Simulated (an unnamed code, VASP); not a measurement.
# One calculation of Ta19W, two programs

```
Ta W
1.0
     5.68185    0.00000    0.00000
    -1.89395    5.35690    0.00000
     0.00000    0.00000   21.27839
Ta W
19 1
Direct
  0.00000 0.00000 0.28712
  0.00000 0.50000 0.28695
  0.50000 0.00000 0.28695
  0.50000 0.50000 0.28701
  0.24993 0.24993 0.39136
  0.25023 0.74977 0.39141
  0.74977 0.25023 0.39141
  0.75007 0.75007 0.39136
  0.50000 0.50000 0.50044
  0.50000 0.00000 0.50022
  0.00000 0.50000 0.50022
  0.00000 0.00000 0.49984
  0.75255 0.75255 0.60955
  0.74801 0.25199 0.60881
  0.25199 0.74801 0.60881
  0.24745 0.24745 0.60955
  0.00000 0.50000 0.71338
  0.50000 0.00000 0.71338
  0.50000 0.50000 0.71355
  0.00000 0.00000 0.70866
```

Alike in both runs: functional PBEsol; k mesh 8 × 8 × 1; occupations methfessel-paxton of order 1, width 0.1 eV; no spin polarisation.

The unnamed code relaxed the structure, and its values are those at the end. VASP's run is a single point on that final structure, the one shown.

```csv
,VASP,unnamed code
version,VASP 6.6.1,unnamed code
potentials or method,"VASP PAW PBE potentials, release 64 (Ta_pv, W_sv)","scalar-relativistic, plane waves, PAW"
plane-wave cutoff (eV),520,420
valence electrons in the cell,223,261
```

VASP gave:

```
gap on the k mesh at the Fermi level (eV) : none
rms of the force components (eV/Å)        : 0.006
```

Task: Estimate the unnamed code's values.

Result: gap on the k mesh at the Fermi level (eV): none; rms of the force components (eV/Å): 0.001.

VASP's potentials were made for PBE, not for PBEsol, and the unnamed code warns of the same on its side. A gap of «none» marks a metal or a gap that the smearing closes. VASP's potentials hold 223 valence electrons a cell and the unnamed code's 261, so a difference there can come from the potentials and not from the codes. The unnamed code's warnings: vacuum density over bound, xc potential rough in thin density.

Neither program's run includes spin-orbit coupling.

Time and hardware:

|  | unnamed code | VASP |
| --- | --- | --- |
| wall time | 261 s | not given |
| run on | 4 threads | 1 MPI rank |
| processor | Intel Xeon Platinum 8488C (Sapphire Rapids) | AMD EPYC 7R13 (Zen 3) |
| GPUs | none | 1 NVIDIA H100 GPU |
| launch command | `dft run input.yaml --threads 4 --pin off --max-ram 10240MiB --backend cpu --events-out ev --progress --plain --runs-dir out` | `mpirun -np 1 vasp_std > vasp.out` |

Each time is that of a single run on a host shared with other jobs, which can slow it. The unnamed code's time covers its whole relaxation, of 4 steps. The unnamed code was a development build. These times show the scale of the cost.
